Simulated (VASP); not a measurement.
# CdSe (F-43m) in VASP: settings compared

Aim: see how the results for CdSe move with the level of theory and the settings. Levels: revPBE, PBE. Tasks: relaxation of cell and atoms, single point.

All numbers are computed with VASP 6.6.1; they aren't measurements. Logs are shortened: lines on timing, memory, paths and dates and some standing lists are left out, and cuts for length are marked.

### 1 The cell of the first run

The structure is cubic, space group F-43m (No. 216). The conventional cell has a = 6.141 Å, b = 6.141 Å, c = 6.141 Å, α = 90.00°, β = 90.00°, γ = 90.00°. Within 3.5 Å of Cd (site symmetry -43m) lie 4 Se at 2.66 Å. Se (site symmetry -43m) has 4 Cd at 2.66 Å within 3.5 Å.

### 2 Relaxation of cell and atoms, revPBE

File INCAR:

```
SYSTEM = CdSe
ALGO = Normal
EDIFF = 1E-6
EDIFFG = -0.01
ENCUT = 600
GGA = RE
IBRION = 2
ISIF = 3
ISMEAR = -1
LASPH = .True.
LCHARG = .False.
LREAL = .False.
LWAVE = .False.
NELM = 60
NSW = 80
PREC = Accurate
SIGMA = 0.05
```

File KPOINTS:

```
k-points
0
Gamma
  8 8 8
  0 0 0
```

File POSCAR:

```
CdSe
1.0
    0.0000000000      3.0702711986      3.0702711986
    3.0702711986      0.0000000000      3.0702711986
    3.0702711986      3.0702711986      0.0000000000
Cd Se
1 1
Direct
    0.0000000000      0.0000000000      0.0000000000
    0.2500000000      0.2500000000      0.2500000000
```

Potentials or basis: VASP PAW PBE potentials, release 64 (Cd, Se).

On the command line:

```console
> cat potpaw_PBE.64/Cd/POTCAR potpaw_PBE.64/Se/POTCAR > POTCAR
> mpirun -np 1 vasp_std > vasp.out
```

OUTCAR:

```text
SYSTEM = CdSe
   EDIFF = 1E-6
   EDIFFG = -0.01
   ENCUT = 600
   GGA = RE
   IBRION = 2
   ISIF = 3
   ISMEAR = -1
   LASPH = .True.
   LREAL = .False.
   NELM = 60
   NSW = 80
   PREC = Accurate

 ion  position               nearest neighbor table
   1  0.000  0.000  0.000-   2 2.66   2 2.66   2 2.66   2 2.66
   2  0.250  0.250  0.250-   1 2.66   1 2.66   1 2.66   1 2.66

  LATTYP: Found a face centered cubic cell.
 ALAT       =     6.1405423972

  Lattice vectors:

 A1 = (   0.0000000000,   3.0702711986,   3.0702711986)
 A2 = (   3.0702711986,   0.0000000000,   3.0702711986)
 A3 = (   3.0702711986,   3.0702711986,   0.0000000000)

Analysis of symmetry for initial positions (statically):
=====================================================================
 Subroutine PRICEL returns:
 Original cell was already a primitive cell.

 Routine SETGRP: Setting up the symmetry group for a
 face centered cubic supercell.

 Subroutine GETGRP returns: Found 24 space group operations
 (whereof 24 operations were pure point group operations)
 out of a pool of 48 trial point group operations.

The static configuration has the point symmetry T_d .

Analysis of symmetry for dynamics (positions and initial velocities):
=====================================================================
 Subroutine PRICEL returns:
 Original cell was already a primitive cell.

 Routine SETGRP: Setting up the symmetry group for a
 face centered cubic supercell.

 Subroutine GETGRP returns: Found 24 space group operations
 (whereof 24 operations were pure point group operations)
 out of a pool of 48 trial point group operations.

The dynamic configuration has the point symmetry T_d .

 Subroutine INISYM returns: Found 24 space group operations
 (whereof 24 operations are pure point group operations),
 and found     1 'primitive' translations

----------------------------------------------------------------------------------------

                                     Primitive cell

  volume of cell :      57.8842

  direct lattice vectors                    reciprocal lattice vectors
     0.000000000  3.070271199  3.070271199    -0.162852063  0.162852063  0.162852063
     3.070271199  0.000000000  3.070271199     0.162852063 -0.162852063  0.162852063
     3.070271199  3.070271199  0.000000000     0.162852063  0.162852063 -0.162852063

  length of vectors
     4.342019169  4.342019169  4.342019169     0.282068048  0.282068048  0.282068048

  position of ions in fractional coordinates (direct lattice)
     0.000000000  0.000000000  0.000000000
     0.250000000  0.250000000  0.250000000

  ion indices of the primitive-cell ions
   primitive index   ion index
                 1           1
                 2           2

----------------------------------------------------------------------------------------

 KPOINTS: k-points

Automatic generation of k-mesh.
 Grid dimensions read from file:
 generate k-points for:    8    8    8

 Generating k-lattice:

  Cartesian coordinates                     Fractional coordinates (reciprocal lattice)
    -0.020356508  0.020356508  0.020356508     0.125000000  0.000000000  0.000000000
     0.020356508 -0.020356508  0.020356508     0.000000000  0.125000000  0.000000000
     0.020356508  0.020356508 -0.020356508     0.000000000  0.000000000  0.125000000

  Length of vectors
     0.035258506  0.035258506  0.035258506

  Shift w.r.t. Gamma in fractional coordinates (k-lattice)
     0.000000000  0.000000000  0.000000000

 Subroutine IBZKPT returns following result:
 ===========================================

 Found     29 irreducible k-points:

 Following reciprocal coordinates:
            Coordinates               Weight
  0.000000  0.000000  0.000000      1.000000
  0.125000  0.000000  0.000000      8.000000
  0.250000  0.000000  0.000000      8.000000
  0.375000  0.000000  0.000000      8.000000
  0.500000  0.000000  0.000000      4.000000
  0.125000  0.125000  0.000000      6.000000
[... 16 lines left out ...]
  0.500000  0.250000  0.125000     48.000000
 -0.375000  0.250000  0.125000     24.000000
 [... further k-points ...]
   k-points           NKPTS =     29   k-points in BZ     NKDIM =     29   number of bands    NBANDS=     13
   number of dos      NEDOS =    301   number of ions     NIONS =      2
   total plane-waves  NPLWV =  46656
   dimension x,y,z NGX =    36 NGY =   36 NGZ =   36
   dimension x,y,z NGXF=    72 NGYF=   72 NGZF=   72
   ions per type =               1   1
   NGX,Y,Z   is equivalent  to a cutoff of  13.78, 13.78, 13.78 a.u.
   NGXF,Y,Z  is equivalent  to a cutoff of  27.57, 27.57, 27.57 a.u.
 SYSTEM =  CdSe
   PREC   = accura    normal or accurate (medium, high low for compatibility)
   ISTART =      0    job   : 0-new  1-cont  2-samecut
   ICHARG =      2    charge: 1-file 2-atom 10-const
   ISPIN  =      1    spin polarized calculation?
   LNONCOLLINEAR =      F non collinear calculations
   LSORBIT =      F    spin-orbit coupling
   LASPH  =      T    aspherical Exc in radial PAW
   ENCUT  =  600.0 eV  44.10 Ry    6.64 a.u.   8.67  8.67  8.67*2*pi/ulx,y,z
   NELM   =     60;   NELMIN=  2; NELMDL= -5     # of ELM steps
   EDIFF  = 0.1E-05   stopping-criterion for ELM
   LREAL  =      F    real-space projection
   EDIFFG = -.1E-01   stopping-criterion for IOM
   NSW    =     80    number of steps for IOM
   IBRION =      2    ionic relax: 0-MD 1-quasi-New 2-CG
   NFREE  =      1    steps in history (QN), initial steepest desc. (CG)
   ISIF   =      3    stress and relaxation
   ISYM   =      2    0-nonsym 1-usesym 2-fastsym
   POTIM  = 0.5000    time-step for ionic-motion
   TEBEG  =    0.0;   TEEND  =   0.0 temperature during run
   PSTRESS=    0.0 pullay stress
   NELECT =      18.0000    total number of electrons
   NUPDOWN=      -1.0000    fix difference up-down
   EMIN   =  10.00;   EMAX   =-10.00  energy-range for DOS
   EFERMI =   0.00;   METHOD = LEGACY
   ISMEAR =    -1;   SIGMA  =   0.05  broadening in eV -4-tet -1-fermi 0-gaus
   EFERMI_NEDOS =   21; number of points for ismear=-14 and -15
   IALGO  =     38    algorithm
   IMIX   =      4    mixing-type and parameters
     AMIX     =   0.40;   BMIX     =  1.00
     AMIX_MAG =   1.60;   BMIX_MAG =  1.00
  volume/ion in A,a.u.               =      28.94       195.31
  Fermi-wavevector in a.u.,A,eV,Ry     =   1.109121  2.095935 16.737199  1.230149
  Thomas-Fermi vector in A             =   2.245657
   LORBIT       =      0    0 simple, 1 ext, 2 COOP (PROOUT), +10 PAW based schemes
   GGA     = RE    functional components
   LHFCALC =     F    Hartree Fock is set to
   AEXX    =    0.0000 exact exchange contribution
   IVDW    =     0    specifies the selected vdW correction
   LEPSILON=     F    determine dielectric tensor
   LRPA    =     F    only Hartree local field effects (RPA)
 conjugate gradient relaxation of ions
 non-spin polarized calculation
  energy-cutoff  :      600.00
  volume of cell :       57.88
 maximum number of plane-waves:      1964
   NGX = 17   NGY = 17   NGZ = 17

--------------------------------------- Ionic step        1  -------------------------------------------

 number of electron      17.9999997 magnetization

 Free energy of the ion-electron system (eV)
  ---------------------------------------------------
  ext. energy  EPLUGINS =         0.00000000
  ---------------------------------------------------
  free energy    TOTEN  =        -4.91417148 eV

  energy without entropy =       -4.91416337  energy(sigma->0) =       -4.91416743

------------------------ aborting loop because EDIFF is reached ----------------------------------------

  FORCE on cell =-STRESS in cart. coord.  units (eV):
  Direction    XX          YY          ZZ          XY          YZ          ZX
  --------------------------------------------------------------------------------------
  -------------------------------------------------------------------------------------
  Total        1.0502297      1.0502297      1.0502297     -0.0000000     -0.0000000      0.0000000
  in kB       29.0693050     29.0693050     29.0693050     -0.0000000     -0.0000000      0.0000000
  external PRESSURE =      29.0693050 kB  Pullay stress =       0.0000000 kB
[... 57 lines left out ...]
  energy  without entropy=       -4.9446562984  energy(sigma->0) =       -4.94467357

--------------------------------------- Ionic step        3  -------------------------------------------

 number of electron      18.0000003 magnetization

 Free energy of the ion-electron system (eV)
  ---------------------------------------------------
  ext. energy  EPLUGINS =         0.00000000
  ---------------------------------------------------
  free energy    TOTEN  =        -4.94594742 eV

  energy without entropy =       -4.94592052  energy(sigma->0) =       -4.94593397

 E-fermi :   0.6760     XC(G=0):  -8.2885

 val. band max:        0.3574220215   @ k =   0.0000   0.0000   0.0000
 cond. band min:       0.9071109993   @ k =   0.0000   0.0000   0.0000
 fundamental gap:      0.5496889778
 Fermi energy:         0.6760407874

 k-point     1 :       0.0000    0.0000    0.0000
  band No.  band energies     occupation
      1     -11.7329      2.00000
      2      -7.3231      2.00000
      3      -7.3231      2.00000
      4      -7.3231      2.00000
      5      -7.0403      2.00000
      6      -7.0403      2.00000
      7       0.3574      1.99659
      8       0.3574      1.99659
      9       0.3574      1.99659
     10       0.9071      0.01949
     11       6.3352      0.00000
     12       6.3352      0.00000
     13       6.3352      0.00000
[... 353 lines left out ...]
 k-point    24 :      -0.3750    0.2500    0.1250
  band No.  band energies     occupation
      1     -11.3932      2.00000
      2      -7.2219      2.00000
      3      -7.2047      2.00000
      4      -7.0523      2.00000
      5      -7.0270      2.00000
      6      -6.7380      2.00000
      7      -3.2913      2.00000
      8      -1.3201      2.00000
      9      -0.6593      2.00000
     10       4.0389      0.00000
     11       5.9735      0.00000
     12       7.0711      0.00000
     13       8.2224      0.00000

 [... further k-points ...]
[... 5 lines left out ...]
  --------------------------------------------------------------------------------------
  -------------------------------------------------------------------------------------
  Total        0.0068954      0.0068954      0.0068954      0.0000000      0.0000000     -0.0000000
  in kB        0.1793696      0.1793696      0.1793696      0.0000000      0.0000000     -0.0000000
  external PRESSURE =       0.1793696 kB  Pullay stress =       0.0000000 kB
[... 17 lines left out ...]
  FREE ENERGIE OF THE ION-ELECTRON SYSTEM (eV)
  ---------------------------------------------------
  free  energy   TOTEN  =        -4.9459474229 eV

  energy  without entropy=       -4.9459205198  energy(sigma->0) =       -4.94593397

 reached required accuracy - stopping structural energy minimisation
```

It took 72 s on 1 thread of Oxide Virtual Turin-like, shared host; peak memory 0.19 GiB.

What came out:

```yaml
Free_energy: -4.9459 eV
Relaxed_volume: 30.80 Å³/atom
Relaxed_cell: a = 4.433 Å, b = 4.433 Å, c = 4.433 Å, α = 60.00°, β = 60.00°, γ = 60.00°
Space_group_after_relaxing_to_0.1_Å: F-43m (No. 216)
Energy_gained_by_relaxing: 15.9 meV/atom
Ionic_steps: 3
Pressure_after_relaxing: 0.0 GPa
Band_gap_on_the_k_mesh: 0.55 eV
```

Step by step:
| step | energy change (eV) | largest force (eV/Å) | pressure (GPa) | volume (Å³) |
| --- | --- | --- | --- | --- |
| 1 | 0.0000 | 0.0000 | 2.91 | 57.88 |
| 2 | -0.0305 | 0.0000 | -0.50 | 62.40 |
| 3 | -0.0318 | 0.0000 | 0.02 | 61.59 |

Final structure:
```xyz
2
Lattice="0.0000 3.1345 3.1345 3.1345 0.0000 3.1345 3.1345 3.1345 0.0000" Properties=species:S:1:pos:R:3 pbc="T T T"
Cd    0.0000    0.0000    0.0000
Se    1.5672    1.5672    1.5672
```

Levels at points of the mesh, in eV from the valence-band top:
| k point | band 7 | band 8 | band 9 | band 10 | band 11 | band 12 |
| --- | --- | --- | --- | --- | --- | --- |
| (0.00, 0.00, 0.00) | 0.00 | 0.00 | 0.00 | 0.55 | 5.98 | 5.98 |
| (0.50, 0.00, 0.00) | -3.84 | -0.62 | -0.62 | 2.37 | 6.47 | 6.47 |
| (0.50, 0.50, 0.00) | -3.65 | -1.55 | -1.55 | 3.44 | 3.71 | 8.88 |

Caveat: semilocal functionals underestimate gaps, and a narrow one can read as zero; the PAW data sets were made with another functional, which shifts forces and pressure a little.

[end of part 1 of 2]
